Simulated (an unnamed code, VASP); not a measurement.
# CaSe: VASP beside the unnamed code

```
Ca Se
1.0
     0.00000    2.96754    2.96754
     2.90818    0.00000    2.96754
     2.90818    2.96754    0.00000
Ca Se
1 1
Direct
  0.00000 0.00000 0.00000
  0.50000 0.50000 0.50000
```

Change from the starting cell: uniaxial_x strain -2.0%.

Alike in both runs: task single point; functional r2SCAN; k mesh 8 × 8 × 8; no spin polarisation.

|  | VASP | unnamed code |
| --- | --- | --- |
| version | VASP 6.6.1 | unnamed code |
| potentials or method | VASP PAW PBE potentials, release 64 (Ca_sv, Se) | plane waves, PAW |
| plane-wave cutoff (eV) | 520 | 500 |
| occupations | gaussian, width 0.01 eV | fixed |
| valence electrons in the cell | 16 | 26 |

```tsv
	VASP	unnamed code	unnamed code less VASP
gap on the k mesh at the Fermi level (eV)	2.45	2.45	+0.002
pressure (GPa)	1.4	1.1	-0.29
traceless stress, the component that is largest in VASP (GPa)	1.52	1.48	-0.040
```

VASP's potentials were made for PBE, not for r2SCAN. VASP's potentials hold 16 valence electrons a cell and the unnamed code's 26, so a difference there can come from the potentials and not from the codes.

How long it took:

|  | VASP | unnamed code |
| --- | --- | --- |
| wall time | not given | 6.4 s |
| run on | 1 core | 4 threads |
| processor | Intel Xeon Platinum 8559C (Emerald Rapids) | Intel Xeon at 2.5 GHz (Skylake/Cascade Lake) |
| launch command | `mpirun -np 1 vasp_std > vasp.out` | `dft run input.yaml --threads 4 --pin off --max-ram 4608MiB --backend cpu --events-out ev --progress --plain --runs-dir out` |

Each time is that of a single run on a shared host, so it is rough. A time includes anything else that the run computed. The unnamed code was a development build.
